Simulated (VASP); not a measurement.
Here is a VASP 6.6.1 calculation.

POSCAR

```
HfO2
1.0
    3.4260631953      0.0000000000      0.0000000000
    0.0000000000      3.4260631953      0.0000000000
    0.0000000000      0.0000000000      4.9003810665
Hf O
2 4
Direct
    0.5000000000      0.5000000000      0.5000000000
    0.0000000000      0.0000000000      0.0000000000
    0.0000000000      0.5000000000      0.7141647857
    0.5000000000      0.0000000000      0.7858352143
    0.5000000000      0.0000000000      0.2858352143
    0.0000000000      0.5000000000      0.2141647857
```

Contents of INCAR.step1:

```
SYSTEM = HfO2
ALGO = Normal
EDIFF = 1E-4
ENCUT = 600
GGA = PE
ISMEAR = 0
LASPH = .TRUE.
LCHARG = .FALSE.
LREAL = .FALSE.
LWAVE = .TRUE.
NELM = 60
PREC = Accurate
SIGMA = 0.02
```

Contents of INCAR.step2:

```
SYSTEM = HfO2
ALGO = Normal
EDIFF = 1E-6
EDIFFG = -0.008
ENCUT = 600
IBRION = 2
ISIF = 3
ISMEAR = 0
ISTART = 1
LASPH = .TRUE.
LCHARG = .FALSE.
LMIXTAU = .TRUE.
LREAL = .FALSE.
LWAVE = .FALSE.
METAGGA = R2SCAN
NELM = 60
NSW = 70
PREC = Accurate
PSTRESS = 400.0
SIGMA = 0.02
```

KPOINTS

```
k-points
0
G
  8 8 6
  0 0 0
```

Potentials or basis: VASP PAW PBE potentials, release 64 (Hf_pv, O).

Run with:

```bash
$ cat potpaw_PBE.64/Hf_pv/POTCAR potpaw_PBE.64/O/POTCAR > POTCAR
$ cp INCAR.step1 INCAR
$ mpirun -np 1 vasp_std > vasp.out
$ cp INCAR.step2 INCAR
$ mpirun -np 1 vasp_std > vasp.out
```

Q: Predict the relaxed cell.

A: a = 3.426 Å, b = 3.426 Å, c = 4.862 Å, α = 90.00°, β = 90.00°, γ = 90.00°.

Q: What does it give for the space group after relaxing (to 0.1 Å)?

A: P4_2/nmc (No. 137).

Q: Estimate the band gap on the k mesh.

A: 4.98 eV (least direct gap 5.04 eV).

Final structure:
```yaml
crystal:
  lattice:
    - [3.42634, 0.00000, 0.00000]
    - [0.00000, 3.42634, 0.00000]
    - [0.00000, 0.00000, 4.86237]
  atoms:
    - { symbol: Hf, position: [0.50000, 0.50000, 0.50000] }
    - { symbol: Hf, position: [0.00000, 0.00000, 0.00000] }
    - { symbol: O, position: [0.00000, 0.50000, 0.73001] }
    - { symbol: O, position: [0.50000, 0.00000, 0.76999] }
    - { symbol: O, position: [0.50000, 0.00000, 0.26999] }
    - { symbol: O, position: [0.00000, 0.50000, 0.23001] }
```

Caveat: the cell is relaxed towards a set pressure, so the run minimises the enthalpy, not the energy; spin-orbit coupling is left out, which moves the levels of the heavy elements. A k mesh can miss the band edges.

Cost: the r2SCAN cell relaxation behind this (6 atoms in its input) needed 39 min of wall time on one MPI rank of AMD EPYC 9R45 (Zen 5). The host was shared, so the time is rough.
